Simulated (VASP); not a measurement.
A run of VASP 6.6.1 is set up as follows.

INCAR

```
  ALGO = Normal
  EDIFF = 1E-6
  ENCUT = 520
  GGA = PE
  ISIF = 2
  ISMEAR = 0
  LASPH = T
  LCHARG = F
  LREAL = F
  LWAVE = F
  NBANDS = 26
  NELM = 100
  PREC = Accurate
  SIGMA = 0.02
```

Contents of KPOINTS:

```
k-points
0
Gamma
  12 12 6
```

Contents of POSCAR:

```
GaN
1.0
    3.1733034704      0.0000000000      0.0000000000
   -1.5866517352      2.7481614193      0.0000000000
    0.0000000000      0.0000000000      5.1699048988
Ga N
2 2
Direct
    0.6666666667      0.3333333333      0.4991927542
    0.3333333333      0.6666666667      0.9991927542
    0.6666666667      0.3333333333      0.8758072458
    0.3333333333      0.6666666667      0.3758072458
```

Potentials or basis: VASP PAW PBE potentials, release 64 (Ga_d, N).

Run with:

```sh
$ cat potpaw_PBE.64/Ga_d/POTCAR potpaw_PBE.64/N/POTCAR > POTCAR
$ mpirun -np 1 vasp_std > vasp.out
```

Problem. Predict the pressure.

Solution. 8.1 GPa.

Problem. Estimate the band gap on the k mesh.

Solution. 2.00 eV.

Caveat: the cell stands under pressure.

Time and hardware: the PBE single point behind this (4 atoms in its input) took 66 s of wall time on one MPI rank of Intel Xeon Platinum 8259CL (Skylake/Cascade Lake). The host was shared, so the time is rough.
